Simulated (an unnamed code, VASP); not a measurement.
# Hf3H8: VASP beside the unnamed code

File INCAR:

```
SYSTEM = Hf3H8
ALGO     = Normal         ! electronic algorithm
EDIFF    = 1E-6           ! SCF threshold, eV
EDIFFG   = -0.01          ! ionic threshold
ENCUT    = 600            ! plane-wave cutoff, eV
GGA      = PE             ! functional
IBRION   = 2              ! ionic algorithm
ISIF     = 3              ! what is computed and relaxed
ISMEAR   = 0              ! smearing method
LASPH    = .TRUE.         ! aspherical terms in the spheres
LCHARG   = .FALSE.        ! write CHGCAR
LREAL    = .FALSE.        ! projectors in reciprocal space
LWAVE    = .FALSE.        ! write WAVECAR
NELM     = 60             ! most SCF steps
NSW      = 100            ! ionic steps
PREC     = Accurate       ! precision mode
SIGMA    = 0.1            ! smearing width, eV
```

Contents of KPOINTS:

```
k-points
0
G
  8 8 8
  0 0 0
```

POSCAR

```
Hf3H8
1.0
    4.6542751000      0.0000000000      0.0000000000
    0.0000000000      4.6542751000      0.0000000000
    0.0000000000      0.0000000000      4.6542751000
Hf H
3 8
Direct
    0.5000000000      0.0000000000      0.0000000000
    0.0000000000      0.5000000000      0.0000000000
    0.0000000000      0.0000000000      0.5000000000
    0.7452130000      0.7452130000      0.7452130000
    0.2547870000      0.2547870000      0.7452130000
    0.2547870000      0.7452130000      0.2547870000
    0.7452130000      0.2547870000      0.2547870000
    0.7452130000      0.7452130000      0.2547870000
    0.2547870000      0.2547870000      0.2547870000
    0.7452130000      0.2547870000      0.7452130000
    0.2547870000      0.7452130000      0.7452130000
```

Input for the unnamed code:

```yaml
crystal:
  lattice:
    - [4.6542751, 0.0, 0.0]
    - [0.0, 4.6542751, 0.0]
    - [0.0, 0.0, 4.6542751]
  atoms:
    - { symbol: Hf, position: [0.5, 0.0, 0.0] }
    - { symbol: Hf, position: [0.0, 0.5, 0.0] }
    - { symbol: Hf, position: [0.0, 0.0, 0.5] }
    - { symbol: H, position: [0.745213, 0.745213, 0.745213] }
    - { symbol: H, position: [0.254787, 0.254787, 0.745213] }
    - { symbol: H, position: [0.254787, 0.745213, 0.254787] }
    - { symbol: H, position: [0.745213, 0.254787, 0.254787] }
    - { symbol: H, position: [0.745213, 0.745213, 0.254787] }
    - { symbol: H, position: [0.254787, 0.254787, 0.254787] }
    - { symbol: H, position: [0.745213, 0.254787, 0.745213] }
    - { symbol: H, position: [0.254787, 0.745213, 0.745213] }
basis:
  ecutwfc: 420
kpoints:
  mp_grid: { grid: [8, 8, 8] }
hamiltonian:
  xc: pbe
scf:
  occupations: { method: gaussian, width: 0.1 }
output:
  forces: true
  stress: true
  eigenvalues: true
  write_density: true
  write_potential: true
  elf: true
  volumetric_format: npy
relax:
  adjacent_minimum: "off"
  f_tol: 0.01
  max_steps: 80
  cell: { stress_tol: 0.05 }
```

Alike in both runs: task relaxation of cell and atoms; functional PBE; k mesh 8 × 8 × 8; occupations gaussian, width 0.1 eV; no spin polarisation.

|  | VASP | unnamed code |
| --- | --- | --- |
| version | VASP 6.6.1 | unnamed code |
| potentials or method | VASP PAW PBE potentials, release 64 (Hf_pv, H) | scalar-relativistic, plane waves, PAW |
| plane-wave cutoff (eV) | 600 | 420 |
| valence electrons in the cell | 38 | 86 |

VASP gave:

```
gap on the k mesh at the Fermi level, each at its own relaxed structure (eV)  : none
relaxed volume (Å³/atom)                                                      : 9.12
relaxed length of the cell vector where the two differ most in proportion (Å) : 4.647
```

Problem. Estimate the unnamed code's values.

Solution. gap on the k mesh at the Fermi level, each at its own relaxed structure (eV): none; relaxed volume (Å³/atom): 9.17; relaxed length of the cell vector where the two differ most in proportion (Å): 4.654.

A gap of «none» marks a metal or a gap that the smearing closes. VASP's potentials hold 38 valence electrons a cell and the unnamed code's 86, so a difference there can come from the potentials and not from the codes.

Spin-orbit coupling is off throughout.

Time and hardware:

|  | VASP | unnamed code |
| --- | --- | --- |
| wall time | not given | 7.9 s |
| run on | 1 core | 4 threads |
| processor | Intel Xeon 8259CL | Arm Neoverse V1 |
| launch command | `mpirun -np 1 vasp_std > vasp.out` | `dft run input.yaml --threads 4 --pin off --max-ram 8192MiB --backend cpu --events-out ev --progress --plain --runs-dir out` |

Each run was timed once on a host shared with other jobs, which can slow it. The unnamed code's time covers its whole relaxation, of 2 steps. The unnamed code was a development build.
